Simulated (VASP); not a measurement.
# C (a cell with a defect) in VASP: further runs, part 2 of 3

VASP 6.6.1. The steps go on from the part before.

### Step 3. Single point, PBEsol

INCAR

```
ALGO = Normal ; EDIFF = 1E-6
ENCUT = 1000 ; GGA = PS
GGA_COMPAT = F ; ISIF = 2
ISMEAR = 0 ; LASPH = T
LCHARG = F ; LREAL = Auto
LWAVE = F ; NBANDS = 43
NELM = 120 ; PREC = Accurate
SIGMA = 0.05
```

KPOINTS

```
k-points
0
Gamma
  6 6 6
```

POSCAR

```
C
1.0
    0.0000000000      3.5537981836     -3.5537981836
   -3.5537981836      0.0000000000     -3.5537981836
   -3.5537981836      3.5537981836      0.0000000000
C
15
Direct
    0.2500000000      0.7500000000      0.2500000000
    0.7500000000      0.2500000000      0.2500000000
    0.2500000000      0.2500000000      0.2500000000
    0.7500000000      0.7500000000      0.7500000000
    0.2500000000      0.7500000000      0.7500000000
    0.7500000000      0.2500000000      0.7500000000
    0.2500000000      0.2500000000      0.7500000000
    0.8750000000      0.3750000000      0.3750000000
    0.3750000000      0.3750000000      0.3750000000
    0.7834397794      0.7834397794      0.4643704412
    0.3750000000      0.8750000000      0.3750000000
    0.8750000000      0.3750000000      0.8750000000
    0.3750000000      0.3750000000      0.8750000000
    0.8750000000      0.8750000000      0.8750000000
    0.3750000000      0.8750000000      0.8750000000
```

Potentials or basis: VASP PAW PBE potentials, release 64 (C_h).

On the command line:

```
$ cat potpaw_PBE.64/C_h/POTCAR > POTCAR
$ mpirun -np 1 vasp_std > vasp.out
```

OUTCAR:

```text
EDIFF = 1E-6
   ENCUT = 1000
   GGA = PS
   ISIF = 2
   ISMEAR = 0
   LASPH = T
   LREAL = Auto
   NELM = 120
   PREC = Accurate

 ion  position               nearest neighbor table
   1  0.250  0.750  0.250-
   2  0.750  0.250  0.250-
   3  0.250  0.250  0.250-
   4  0.750  0.750  0.750-  10 1.29
   5  0.250  0.750  0.750-
   6  0.750  0.250  0.750-
   7  0.250  0.250  0.750-
   8  0.875  0.375  0.375-
   9  0.375  0.375  0.375-
  10  0.783  0.783  0.464-   4 1.29
  11  0.375  0.875  0.375-
  12  0.875  0.375  0.875-
  13  0.375  0.375  0.875-
  14  0.875  0.875  0.875-
  15  0.375  0.875  0.875-

  LATTYP: Found a face centered cubic cell.
 ALAT       =     7.1075963672

  Lattice vectors:

 A1 = (   0.0000000000,   3.5537981836,  -3.5537981836)
 A2 = (  -3.5537981836,   0.0000000000,  -3.5537981836)
[... 217 lines left out ...]
      6      -3.6094      2.00000
[... 1069 lines left out ...]
     41      19.1665      0.00000
     42      19.5320      0.00000

 [... further k-points ...]

 [bands above 42 left out]

------------------------ aborting loop because EDIFF is reached ----------------------------------------

  FORCE on cell =-STRESS in cart. coord.  units (eV):
  Direction    XX          YY          ZZ          XY          YZ          ZX
  --------------------------------------------------------------------------------------
  -------------------------------------------------------------------------------------
  Total        3.7549623      3.7549623     -7.6872465     -0.9304505      8.2143544     -8.2143543
  in kB       67.0205348     67.0205348   -137.2060017    -16.6071687    146.6140997   -146.6140985
  external PRESSURE =      -1.0549774 kB  Pullay stress =       0.0000000 kB

 VOLUME and BASIS-vectors are now :
 -----------------------------------------------------------------------------
  energy-cutoff  :     1000.00
  volume of cell :       89.77
      direct lattice vectors                 reciprocal lattice vectors
     0.000000000  3.553798184 -3.553798184     0.140694540  0.140694540 -0.140694540
    -3.553798184  0.000000000 -3.553798184    -0.140694540 -0.140694540 -0.140694540
    -3.553798184  3.553798184  0.000000000    -0.140694540  0.140694540  0.140694540

 POSITION                                       TOTAL-FORCE (eV/Angst)
 -----------------------------------------------------------------------------------
     -3.55380      1.77690     -3.55380         1.427366      1.474410      0.066684
     -1.77690      3.55380     -3.55380        -1.474410     -1.427366      0.066684
     -1.77690      1.77690     -1.77690        -0.165041      0.165041     -0.606565
     -5.33070      5.33070     -5.33070        -5.639387      5.639387      4.103688
     -5.33070      3.55380     -3.55380        -0.594261      0.343131      0.787058
     -3.55380      5.33070     -3.55380        -0.343131      0.594261      0.787058
     -3.55380      3.55380     -1.77690         0.065975     -0.065975     -0.361107
     -2.66535      4.44225     -4.44225         1.757730      2.313695      1.620624
     -2.66535      2.66535     -2.66535         0.109920     -0.109920     -0.297514
     -4.43447      4.43447     -5.56837         6.753524     -6.753524    -10.062707
     -4.44225      2.66535     -4.44225        -2.313695     -1.757730      1.620624
     -4.44225      6.21915     -4.44225         0.301559      2.214163      2.086622
     -4.44225      4.44225     -2.66535         0.053868     -0.053868     -0.046307
     -6.21915      6.21915     -6.21915         2.274144     -2.274144     -1.851465
     -6.21915      4.44225     -4.44225        -2.214163     -0.301559      2.086622
 -----------------------------------------------------------------------------------
    total drift:                               -0.000105      0.000105      0.000262

  FREE ENERGIE OF THE ION-ELECTRON SYSTEM (eV)
  ---------------------------------------------------
  free  energy   TOTEN  =      -133.6414870638 eV

  energy  without entropy=     -133.6379611721  energy(sigma->0) =     -133.63972412
```

stdout:

```text
POSCAR found type information on POSCAR C
 POSCAR found :  1 types and      15 ions
 scaLAPACK will be used
 -----------------------------------------------------------------------------
|                                                                             |
|                                                                             |
|     You enforced a specific xc type in the INCAR file but a different       |
|     I HOPE YOU KNOW WHAT YOU ARE DOING!                                     |
|                                                                             |
 -----------------------------------------------------------------------------

 LDA part: xc-table for (Slater+PW92), standard interpolation
 POSCAR, INCAR and KPOINTS ok, starting setup
 FFT: planning ... GRIDC
 FFT: planning ... GRID_SOFT
 FFT: planning ... GRID
 WAVECAR not read
 entering main loop
```

Wall time 10 min (1 thread of AMD EPYC 9R45 (Zen 5), shared host); peak memory 0.61 GiB.

What came out:

```
Free energy            : -133.6415 eV
Pressure               : -0.1 GPa
Largest force          : 13.874 eV/Å
Band gap on the k mesh : zero (bands 30 and 31 overlap by 1.24 eV)
```

Forces in eV/Å, atoms in the order of the input:
```
C     1.427   1.474   0.067
C    -1.474  -1.427   0.067
C    -0.165   0.165  -0.607
C    -5.639   5.639   4.104
C    -0.594   0.343   0.787
C    -0.343   0.594   0.787
C     0.066  -0.066  -0.361
C     1.758   2.314   1.621
C     0.110  -0.110  -0.298
C     6.754  -6.754 -10.063
C    -2.314  -1.758   1.621
C     0.302   2.214   2.087
C     0.054  -0.054  -0.046
C     2.274  -2.274  -1.851
C    -2.214  -0.302   2.087
```

Caveat: the cell differs from its parent crystal (atoms taken out, atom 10 moved 0.250 of the way to it and +0.525 Å across, host rigid); the PAW data sets were made with another functional, which shifts forces and pressure a little.

### Step 4. Single point, PBEsol

INCAR

```
PREC = Accurate
ENCUT = 1000
EDIFF = 1E-6
ISMEAR = 0
SIGMA = 0.05
LREAL = Auto
LASPH = T
NELM = 120
ALGO = Normal
ISIF = 2
LWAVE = F
LCHARG = F
GGA = PS
NBANDS = 43
GGA_COMPAT = F
```

KPOINTS

```
Automatic mesh
0
Gamma
  6 6 6
```

POSCAR: that of step 3 with these lines changed.

```diff
@@ -17,3 +17,3 @@
     0.3750000000      0.3750000000      0.3750000000
-    0.7834397794      0.7834397794      0.4643704412
+    0.8728102206      0.8728102206      0.1918795588
     0.3750000000      0.8750000000      0.3750000000
```

Potentials or basis: VASP PAW PBE potentials, release 64 (C_h).

On the command line:

```
$ cat potpaw_PBE.64/C_h/POTCAR > POTCAR
$ mpirun -np 1 vasp_std > vasp.out
```

OUTCAR:

```text
PREC = Accurate
   ENCUT = 1000
   EDIFF = 1E-6
   ISMEAR = 0
   LREAL = Auto
   LASPH = T
   NELM = 120
   ISIF = 2
   GGA = PS

 ion  position               nearest neighbor table
   1  0.250  0.750  0.250-
   2  0.750  0.250  0.250-
   3  0.250  0.250  0.250-
   4  0.750  0.750  0.750-
   5  0.250  0.750  0.750-
   6  0.750  0.250  0.750-
   7  0.250  0.250  0.750-
[... 1321 lines left out ...]
 -----------------------------------------------------------------------------
  energy-cutoff  :     1000.00
  volume of cell :       89.77
      direct lattice vectors                 reciprocal lattice vectors
     0.000000000  3.553798184 -3.553798184     0.140694540  0.140694540 -0.140694540
    -3.553798184  0.000000000 -3.553798184    -0.140694540 -0.140694540 -0.140694540
    -3.553798184  3.553798184  0.000000000    -0.140694540  0.140694540  0.140694540

 POSITION                                       TOTAL-FORCE (eV/Angst)
 -----------------------------------------------------------------------------------
     -3.55380      1.77690     -3.55380         2.554394      0.004859     -0.442938
     -1.77690      3.55380     -3.55380        -0.004859     -2.554394     -0.442938
     -1.77690      1.77690     -1.77690        -0.125858      0.125858     -0.504232
     -5.33070      5.33070     -5.33070        -2.356489      2.356489      2.437479
     -5.33070      3.55380     -3.55380         1.771783     -0.020323     -1.595945
     -3.55380      5.33070     -3.55380         0.020323     -1.771783     -1.595945
     -3.55380      3.55380     -1.77690        -0.107899      0.107899      0.000873
     -2.66535      4.44225     -4.44225         1.880827      2.241113      1.907492
     -2.66535      2.66535     -2.66535         0.214096     -0.214096      0.152627
     -3.78369      3.78369     -6.20358        -3.313115      3.313115      4.322812
     -4.44225      2.66535     -4.44225        -2.241113     -1.880827      1.907492
     -4.44225      6.21915     -4.44225         0.031910     -1.481327     -1.574932
     -4.44225      4.44225     -2.66535        -0.047689      0.047689      0.255673
     -6.21915      6.21915     -6.21915         0.242360     -0.242360     -3.252586
     -6.21915      4.44225     -4.44225         1.481327     -0.031910     -1.574932
 -----------------------------------------------------------------------------------
    total drift:                                0.000103     -0.000103      0.000074

  FREE ENERGIE OF THE ION-ELECTRON SYSTEM (eV)
  ---------------------------------------------------
  free  energy   TOTEN  =      -133.9303749570 eV

  energy  without entropy=     -133.9289753851  energy(sigma->0) =     -133.92967517
```

OSZICAR:

```text
N       E                     dE             d eps       ncg     rms          rms(c)
DAV:   1     0.286357730757E+03    0.28636E+03   -0.47676E+04  5848   0.230E+03
DAV:   2    -0.108859577612E+03   -0.39522E+03   -0.37393E+03  7232   0.342E+02
DAV:   3    -0.137459989115E+03   -0.28600E+02   -0.28170E+02  7616   0.845E+01
DAV:   4    -0.138099203461E+03   -0.63921E+00   -0.63656E+00  7776   0.124E+01
DAV:   5    -0.138114538754E+03   -0.15335E-01   -0.15319E-01  7712   0.197E+00    0.121E+01
DAV:   6    -0.134851840793E+03    0.32627E+01   -0.41479E+00  7888   0.918E+00    0.654E+00
DAV:   7    -0.134030128697E+03    0.82171E+00   -0.22600E+00  7480   0.676E+00    0.253E+00
DAV:   8    -0.133930251054E+03    0.99878E-01   -0.38507E-01  7453   0.301E+00    0.784E-01
DAV:   9    -0.133930205505E+03    0.45549E-04   -0.55961E-02  7472   0.128E+00    0.294E-01
DAV:  10    -0.133930313608E+03   -0.10810E-03   -0.72776E-03  7474   0.485E-01    0.137E-01
DAV:  11    -0.133930364979E+03   -0.51372E-04   -0.81322E-04  7432   0.162E-01    0.286E-02
DAV:  12    -0.133930372664E+03   -0.76843E-05   -0.75508E-05  7376   0.497E-02    0.939E-03
DAV:  13    -0.133930374441E+03   -0.17771E-05   -0.77656E-06  7536   0.148E-02    0.431E-03
DAV:  14    -0.133930374957E+03   -0.51635E-06   -0.71246E-07  4984   0.497E-03
   1 F= -.13393037E+03 E0= -.13392968E+03  d E =-.139957E-02
```

It took 17 min on 1 thread of Intel Xeon Platinum 8488C (Sapphire Rapids), shared host; peak memory 0.64 GiB.

What came out:

```
Free energy            : -133.9304 eV
Pressure               : -7.2 GPa
Largest force          : 6.375 eV/Å
Band gap on the k mesh : zero (bands 30 and 31 overlap by 1.68 eV)
```

Forces on the atoms (eV/Å):
```
C    2.554  0.005 -0.443
C   -0.005 -2.554 -0.443
C   -0.126  0.126 -0.504
C   -2.356  2.356  2.437
C    1.772 -0.020 -1.596
C    0.020 -1.772 -1.596
C   -0.108  0.108  0.001
C    1.881  2.241  1.907
C    0.214 -0.214  0.153
C   -3.313  3.313  4.323
C   -2.241 -1.881  1.907
C    0.032 -1.481 -1.575
C   -0.048  0.048  0.256
C    0.242 -0.242 -3.253
C    1.481 -0.032 -1.575
```

Levels at points of the mesh, in eV from the Fermi level:
```tsv
k point	band 28	band 29	band 30	band 31	band 32	band 33
(0.00, 0.00, 0.00)	-1.43	-1.20	1.33	1.63	1.93	3.39
(0.50, 0.00, 0.00)	-2.24	-2.07	-1.55	1.14	1.81	3.57
(0.00, 0.00, 0.50)	-2.46	-2.15	-2.09	2.13	2.52	3.41
(0.50, 0.50, 0.50)	-1.22	-0.95	-0.52	0.75	0.79	4.17
(0.50, 0.50, 0.00)	-3.35	-1.54	-1.53	-0.17	1.47	3.34
(0.00, 0.50, 0.50)	-3.42	-1.70	-0.90	-0.23	2.06	3.31
```

Caveat: the cell differs from its parent crystal (atoms taken out, atom 10 moved 0.500 of the way to it and -0.525 Å across, host rigid); the PAW data sets were made with another functional, which shifts forces and pressure a little.

[end of part 2 of 3]
